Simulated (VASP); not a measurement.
# WSe2 in VASP: single point with PBEsol

Aim: the single point of WSe2 with PBEsol.

Program: VASP 6.6.1. These are calculated values, not measurements. Logs are shortened: lines on timing, memory, paths and dates and some standing lists are left out, and cuts for length are marked.

### 1 The cell of the first run

The cell holds a sheet with vacuum, 3 atoms: a = 3.270 Å, b = 3.270 Å, c = 30.520 Å, α = 90.00°, β = 90.00°, γ = 120.00°.

### 2 Single point, PBEsol

INCAR reads:

```
ALGO     = Normal         # electronic algorithm
DIPOL    = 0.5 0.5 0.284
EDIFF    = 1E-6           # SCF threshold, eV
ENCUT    = 400            # plane-wave cutoff, eV
GGA      = PS             # functional
GGA_COMPAT= F            
IDIPOL   = 3            
ISIF     = 2              # what is computed and relaxed
ISMEAR   = 0              # smearing method
LASPH    = T              # aspherical terms in the spheres
LCHARG   = F              # write CHGCAR
LDIPOL   = T            
LREAL    = F              # projectors in reciprocal space
LWAVE    = F              # write WAVECAR
NBANDS   = 20             # bands
NELM     = 120            # most SCF steps
NELMDL   = -8           
PREC     = Accurate       # precision mode
SIGMA    = 0.03           # smearing width, eV
```

KPOINTS reads:

```
k-points
0
Gamma
  12 12 1
```

POSCAR reads:

```
WSe2
1.0
    3.2702229002      0.0000000000      0.0000000000
   -1.6351114501      2.8320961076      0.0000000000
    0.0000000000      0.0000000000     30.5199999966
Se W
2 1
Direct
    0.6666666667      0.3333333333      0.2296010412
    0.6666666667      0.3333333333      0.3392062983
    0.3333333333      0.6666666667      0.2844036698
```

Potentials or basis: VASP PAW PBE potentials, release 64 (Se, W_sv).

On the command line:

```console
cat potpaw_PBE.64/Se/POTCAR potpaw_PBE.64/W_sv/POTCAR > POTCAR
mpirun -np 1 vasp_std > vasp.out
```

OUTCAR:

```text
EDIFF = 1E-6
   ENCUT = 400
   GGA = PS
   ISIF = 2
   ISMEAR = 0
   LASPH = T
   LREAL = F
   NELM = 120
   NELMDL = -8
   PREC = Accurate

 ion  position               nearest neighbor table
   1  0.667  0.333  0.230-   3 2.52   3 2.52   3 2.52
   2  0.667  0.333  0.339-   3 2.52   3 2.52   3 2.52
   3  0.333  0.667  0.284-   2 2.52   2 2.52   2 2.52   1 2.52   1 2.52   1 2.52

  LATTYP: Found a hexagonal cell.
 ALAT       =     3.2702229002
 C/A-ratio  =     9.3326971671

  Lattice vectors:

 A1 = (   3.2702229002,   0.0000000000,   0.0000000000)
 A2 = (  -1.6351114501,   2.8320961076,   0.0000000000)
 A3 = (   0.0000000000,   0.0000000000,  30.5199999966)

Analysis of symmetry for initial positions (statically):
=====================================================================
 Subroutine PRICEL returns:
 Original cell was already a primitive cell.

 Routine SETGRP: Setting up the symmetry group for a
 hexagonal supercell.

 Subroutine GETGRP returns: Found 12 space group operations
 (whereof  6 operations were pure point group operations)
 out of a pool of 24 trial point group operations.

The static configuration has the point symmetry C_3v.
 The point group associated with its full space group is D_3h.

Analysis of symmetry for dynamics (positions and initial velocities):
=====================================================================
 Subroutine PRICEL returns:
 Original cell was already a primitive cell.

 Routine SETGRP: Setting up the symmetry group for a
 hexagonal supercell.

 Subroutine GETGRP returns: Found 12 space group operations
 (whereof  6 operations were pure point group operations)
 out of a pool of 24 trial point group operations.

The dynamic configuration has the point symmetry C_3v.
 The point group associated with its full space group is D_3h.

 Subroutine INISYM returns: Found 12 space group operations
 (whereof  6 operations are pure point group operations),
 and found     1 'primitive' translations

----------------------------------------------------------------------------------------

                                     Primitive cell

  volume of cell :     282.6636

  direct lattice vectors                    reciprocal lattice vectors
     3.270222900  0.000000000  0.000000000     0.305789553  0.176547681  0.000000000
    -1.635111450  2.832096108  0.000000000     0.000000000  0.353095362  0.000000000
[... 86 lines left out ...]
   NFREE  =      0    steps in history (QN), initial steepest desc. (CG)
   ISIF   =      2    stress and relaxation
   ISYM   =      2    0-nonsym 1-usesym 2-fastsym
   POTIM  = 0.5000    time-step for ionic-motion
   TEBEG  =    0.0;   TEEND  =   0.0 temperature during run
   PSTRESS=    0.0 pullay stress
   NELECT =      26.0000    total number of electrons
   NUPDOWN=      -1.0000    fix difference up-down
   EMIN   =  10.00;   EMAX   =-10.00  energy-range for DOS
   EFERMI =   0.00;   METHOD = LEGACY
   ISMEAR =     0;   SIGMA  =   0.03  broadening in eV -4-tet -1-fermi 0-gaus
   EFERMI_NEDOS =   21; number of points for ismear=-14 and -15
   IALGO  =     38    algorithm
   IMIX   =      4    mixing-type and parameters
     AMIX     =   0.40;   BMIX     =  1.00
     AMIX_MAG =   1.60;   BMIX_MAG =  1.00
  volume/ion in A,a.u.               =      94.22       635.84
  Fermi-wavevector in a.u.,A,eV,Ry     =   0.738997  1.396502  7.430366  0.546117
  Thomas-Fermi vector in A             =   1.833054
   LORBIT       =      0    0 simple, 1 ext, 2 COOP (PROOUT), +10 PAW based schemes
   GGA     = PS    functional components
   LHFCALC =     F    Hartree Fock is set to
   AEXX    =    0.0000 exact exchange contribution
   IVDW    =     0    specifies the selected vdW correction
   LEPSILON=     F    determine dielectric tensor
   LRPA    =     F    only Hartree local field effects (RPA)
 non-spin polarized calculation
 Gauss-broadening in eV      SIGMA  =   0.03
  energy-cutoff  :      400.00
  volume of cell :      282.66
 maximum number of plane-waves:      5187
 NGX is ok and might be reduce to    24

 dipolmoment           0.000000      0.000000     -0.000018 electrons x Angstroem

 number of electron      25.9999999 magnetization

 dipolmoment           0.000000      0.000000      0.000004 electrons x Angstroem

 Free energy of the ion-electron system (eV)
  ---------------------------------------------------
  ext. energy  EPLUGINS =         0.00000000
  ---------------------------------------------------
  free energy    TOTEN  =       -23.23413312 eV

  energy without entropy =      -23.23413312  energy(sigma->0) =      -23.23413312

 E-fermi :  -2.5894     XC(G=0):  -2.6671

 val. band max:       -2.7822948239   @ k =   0.3333   0.3333   0.0000
 cond. band min:      -1.0932661040   @ k =   0.1667   0.1667   0.0000
 fundamental gap:      1.6890287199
 Fermi energy:        -2.5893822262

 k-point     1 :       0.0000    0.0000    0.0000
  band No.  band energies     occupation
      1     -76.7269      2.00000
      2     -40.9920      2.00000
      3     -40.8414      2.00000
      4     -40.8414      2.00000
      5     -17.6843      2.00000
      6     -16.3824      2.00000
[... 426 lines left out ...]
     19       3.7478      0.00000
     20       5.9313      0.00000

------------------------ aborting loop because EDIFF is reached ----------------------------------------

 vacuum level on the upper side and lower side of the slab       (xc-potential included)        -0.008        -0.008

  FORCE on cell =-STRESS in cart. coord.  units (eV):
  Direction    XX          YY          ZZ          XY          YZ          ZX
  --------------------------------------------------------------------------------------
  -------------------------------------------------------------------------------------
  Total        0.1261699      0.1261699      0.1878321      0.0000000     -0.0000000      0.0000000
  in kB        0.7151490      0.7151490      1.0646590      0.0000000     -0.0000000      0.0000000
  external PRESSURE =       0.8316523 kB  Pullay stress =       0.0000000 kB

 VOLUME and BASIS-vectors are now :
 -----------------------------------------------------------------------------
  energy-cutoff  :      400.00
  volume of cell :      282.66
      direct lattice vectors                 reciprocal lattice vectors
     3.270222900  0.000000000  0.000000000     0.305789553  0.176547681  0.000000000
    -1.635111450  2.832096108  0.000000000     0.000000000  0.353095362  0.000000000
     0.000000000  0.000000000 30.519999997     0.000000000  0.000000000  0.032765400

 POSITION                                       TOTAL-FORCE (eV/Angst)
 -----------------------------------------------------------------------------------
      1.63511      0.94403      7.00742         0.000000      0.000000     -0.064321
      1.63511      0.94403     10.35258        -0.000000     -0.000000      0.064321
     -0.00000      1.88806      8.68000         0.000000      0.000000     -0.000000
 -----------------------------------------------------------------------------------
    total drift:                                0.000000     -0.000000      0.000204

  FREE ENERGIE OF THE ION-ELECTRON SYSTEM (eV)
  ---------------------------------------------------
  free  energy   TOTEN  =       -23.2341331198 eV

  energy  without entropy=      -23.2341331198  energy(sigma->0) =      -23.23413312

 vacuum level on the upper side and lower side of the slab         2.348         2.348
```

OSZICAR:

```text
N       E                     dE             d eps       ncg     rms          rms(c)
DAV:   1     0.155255411429E+03    0.15526E+03   -0.11533E+04   952   0.794E+02
DAV:   2    -0.103378264349E+02   -0.16559E+03   -0.16179E+03  1080   0.198E+02
DAV:   3    -0.240541608399E+02   -0.13716E+02   -0.13666E+02  1076   0.579E+01
[... 18 lines left out ...]
DAV:  22    -0.232341248427E+02   -0.95194E-05   -0.26013E-07   756   0.134E-03    0.870E-04
DAV:  23    -0.232341290338E+02   -0.41910E-05   -0.83258E-08   696   0.675E-04    0.283E-04
DAV:  24    -0.232341318389E+02   -0.28052E-05   -0.72849E-08   692   0.548E-04    0.185E-04
DAV:  25    -0.232341329304E+02   -0.10915E-05   -0.11071E-08   596   0.346E-04    0.191E-04
DAV:  26    -0.232341331198E+02   -0.18944E-06   -0.32571E-11   512   0.142E-04
   1 F= -.23234133E+02 E0= -.23234133E+02  d E =-.258825E-21
```

Wall time 3.9 min (1 thread of Intel Xeon 8481C, shared host); peak memory 0.35 GiB.

Results:

```
Free energy            : -23.2341 eV
Largest force          : 0.064 eV/Å
Band gap on the k mesh : 1.69 eV
```

Forces in eV/Å, atoms in the order of the input:
```
Se   0.000  0.000 -0.064
Se   0.000  0.000  0.064
W    0.000  0.000  0.000
```

Caveat: the PAW data sets were made with another functional, which shifts forces and pressure a little; spin-orbit coupling is left out, which moves the levels of the heavy elements.
